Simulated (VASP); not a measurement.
SiB2:

```
B Si
1.0
     3.01921    0.00000    0.00000
    -1.50961    2.61472    0.00000
     0.00000    0.00000    3.38460
B Si
2 1
Cartesian
  -0.0002 1.7432 1.6923
  1.5095 0.8715 1.6923
  0.0000 0.0000 0.0000
```

```yaml
Program: VASP 6.6.1
Task: relaxation of cell and atoms
Functional: PBE
Potentials_or_basis: VASP PAW PBE potentials, release 64 (B, Si)
Cutoff: 500 eV
k_mesh: 11 × 11 × 9
Occupations: fermi-dirac, width 0.1 eV
Spin: no spin polarisation
```

At the start: pressure 0.1 GPa; volume 8.91 Å³/atom.

Task: Where does the relaxation end?

Result: Over 5 steps the energy falls by 22.0 meV/atom and the volume is 9.08 Å³/atom (+2.0 %); space group P6/mmm (No. 191, to 0.1 Å) before and after.

The path:
```tsv
step	energy change (eV)	largest force (eV/Å)	pressure (GPa)	volume (Å³)
1	0.0000	0.0029	0.12	26.72
2	-0.0615	0.0021	2.91	26.72
3	-0.0624	0.0016	2.54	26.72
4	-0.0624	0.0015	2.48	26.72
5	-0.0661	0.0011	-0.23	27.24
```

Final structure:
```yaml
crystal:
  lattice:
    - [2.98453, 0.00000, 0.00000]
    - [-1.49227, 2.58466, 0.00000]
    - [0.00000, 0.00000, 3.53175]
  atoms:
    - { symbol: B, position: [0.33329, 0.66668, 0.50000] }
    - { symbol: B, position: [0.66661, 0.33332, 0.50000] }
    - { symbol: Si, position: [0.00001, 0.00000, 0.00000] }
```

Run time: the PBE cell relaxation behind this (3 atoms in its input) took 94 s on one MPI rank of Intel Xeon (Emerald Rapids). The command was `mpirun -np 1 vasp_std > vasp.out`. The host was shared, so the time is rough.
